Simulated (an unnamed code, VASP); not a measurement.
## BN: VASP beside the unnamed code

```
B N
1.0
     0.00000    1.78992    1.78992
     1.78992    0.00000    1.78992
     1.78992    1.78992    0.00000
B N
1 1
Direct
  0.00000 0.00000 0.00000
  0.25000 0.25000 0.25000
```

Alike in both runs: functional LDA; k mesh 16 × 16 × 16; occupations gaussian, width 0.02 eV; no spin polarisation.

The unnamed code relaxed the structure, and its values are those at the end. VASP's run is a single point on that final structure, the one shown.

|  | VASP | unnamed code |
| --- | --- | --- |
| version | VASP 6.6.1 | unnamed code |
| potentials or method | VASP PAW LDA potentials, release 64 (B_h, N_h), cutoff 910 eV | scalar-relativistic, plane waves, PAW |
| valence electrons in the cell | 8 | 8 |

VASP gave:

```
gap on the k mesh at the Fermi level (eV) : 4.38
least direct gap on the mesh (eV)         : 8.83
```

Question: Which values does the unnamed code return?

Answer: gap on the k mesh at the Fermi level (eV): 4.39; least direct gap on the mesh (eV): 8.83.

LDA's correlation is that of Perdew and Zunger in VASP and of Perdew and Wang (1992) in the unnamed code.

Noted on VASP's run: the cutoff is short for stress, so the pressure is rough.

Cost of the runs:

|  | VASP | unnamed code |
| --- | --- | --- |
| wall time | not given | 3.5 s |
| run on | 1 core | 2 threads |
| processor | AMD EPYC 7R13 (Zen 3) | AMD EPYC 7R43 (Zen 3) |
| launch command | `mpirun -np 1 vasp_std > vasp.out` | `dft run input.yaml --threads 2 --pin off --max-ram 6144MiB --backend cpu --events-out ev --progress --plain --runs-dir out` |

Each time is that of a single run on a host shared with other jobs, which can slow it. The unnamed code's time covers its whole relaxation, of 3 steps. The unnamed code was a development build. These times show the scale of the cost.
